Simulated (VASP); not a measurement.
CeB, 2 atoms in the cell. The structure is cubic, space group Fm-3m (No. 225). Conventional cell: a = 5.370 Å, b = 5.370 Å, c = 5.370 Å, α = 90.00°, β = 90.00°, γ = 90.00°. Ce (site symmetry m-3m) has 6 B at 2.68 Å within 3.5 Å. B (site symmetry m-3m) has 6 Ce at 2.68 Å within 3.5 Å. 

| Property | Result |
| --- | --- |
| Program | VASP 6.6.1 |
| Task | single point |
| Functional | PBE |
| Potentials or basis | VASP PAW PBE potentials, release 64 (Ce, B) |
| Cutoff | 500 eV |
| k mesh | 5 × 5 × 5 |
| Occupations | gaussian, width 0.05 eV |
| Spin | collinear spin, ferromagnetic start |
| Starting moments | [1.0, 0.0] μB |
| Hubbard terms | Ce f U = 5.0 eV |
| Dipole correction | no |
| Further INCAR settings | ALGO = Normal; EDIFF = 1e-06; NBANDS = 18 |

Potentials or basis: VASP PAW PBE potentials, release 64 (Ce, B).

Launch:

```console
$ cat potpaw_PBE.64/Ce/POTCAR potpaw_PBE.64/B/POTCAR > POTCAR
$ mpirun -np 1 vasp_std > vasp.out
```

Hardware: 1 thread of Oxide Virtual Turin-like Processor, with other jobs on the host.

Q: How long does it take, and how much memory?

A: Run time: 59 s on 1 thread of Oxide Virtual Turin-like Processor, with other jobs on the host, peak memory 0.15 GiB. Counts: scf iterations 19, k points 10.
